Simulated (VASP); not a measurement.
Set up this calculation in VASP 6.6.1, as the native input.

```yaml
Task: relaxation of cell and atoms
Functional: r2SCAN
Dispersion: D3(BJ)
Potentials_or_basis: VASP PAW PBE potentials, release 64 (Sn_d)
Cutoff: 600 eV
k_mesh: 7 × 7 × 7
Occupations: fermi-dirac, width 0.05 eV
Spin: no spin polarisation
Dipole_correction: no
Further_INCAR_settings: ALGO = Normal; EDIFF = 1e-06; IBRION = 2; EDIFFG = -0.01; NSW = 60; ISIF = 3
```

Sn:

```
Sn
1.0
     0.00000    3.23334    3.23334
     3.23334    0.00000    3.23334
     3.23334    3.23334    0.00000
Sn
2
Direct
  0.75000 0.75000 0.75000
  0.50000 0.50000 0.50000
```

This isn't the form of Sn at room conditions, which is tetragonal (white tin).

These files were run (other wordings do the same):

POSCAR

```
Sn
1.0
    0.0000000000      3.2333428000      3.2333428000
    3.2333428000      0.0000000000      3.2333428000
    3.2333428000      3.2333428000      0.0000000000
Sn
2
Direct
    0.7500000000      0.7500000000      0.7500000000
    0.5000000000      0.5000000000      0.5000000000
```

INCAR.step1

```
SYSTEM = Sn
PREC = Accurate ; ENCUT = 600
ISMEAR = -1 ; SIGMA = 0.05
LREAL = .False. ; LASPH = .True.
NELM = 60 ; GGA = PE
ALGO = Normal ; EDIFF = 1E-4
LWAVE = .True. ; LCHARG = .False.
```

INCAR.step2

```
SYSTEM = Sn
PREC = Accurate ; ENCUT = 600
EDIFF = 1E-6 ; ISMEAR = -1
SIGMA = 0.05 ; LREAL = .False.
LASPH = .True. ; NELM = 60
ALGO = Normal ; ISIF = 3
LWAVE = .False. ; LCHARG = .False.
METAGGA = R2SCAN ; LMIXTAU = .True.
IVDW = 12 ; VDW_S6 = 1.0
VDW_S8 = 0.78981345 ; VDW_A1 = 0.49484001
VDW_A2 = 5.73083694 ; IBRION = 2
NSW = 60 ; EDIFFG = -0.01
ISTART = 1
```

KPOINTS

```
Automatic mesh
0
Gamma
  7 7 7
  0 0 0
```

Potentials or basis: VASP PAW PBE potentials, release 64 (Sn_d).

Run with:

```console
$ cat potpaw_PBE.64/Sn_d/POTCAR > POTCAR
$ cp INCAR.step1 INCAR
$ mpirun -np 1 vasp_std > vasp.out
$ cp INCAR.step2 INCAR
$ mpirun -np 1 vasp_std > vasp.out
```

Results of the run:

```json
{"Relaxed volume": "34.90 Å³/atom", "Relaxed cell": "a = 4.622 Å, b = 4.622 Å, c = 4.622 Å, α = 60.00°, β = 60.00°, γ = 60.00°", "Space group after relaxing (to 0.1 Å)": "Fd-3m (No. 227)", "Energy gained by relaxing": "5.2 meV/atom", "Ionic steps": "3", "Pressure after relaxing": "0.0 GPa", "Band gap on the k mesh": "zero (filled and empty bands touch)", "Dispersion energy per atom": "-0.143 eV"}
```

Caveat: the PAW data sets were made with another functional, which shifts forces and pressure a little; spin-orbit coupling is left out, which moves the levels of the heavy elements.

It took 3.3 min on 1 thread of Intel(R) Xeon(R) Platinum 8488C (Sapphire Rapids) (shared host), peak memory 0.27 GiB.
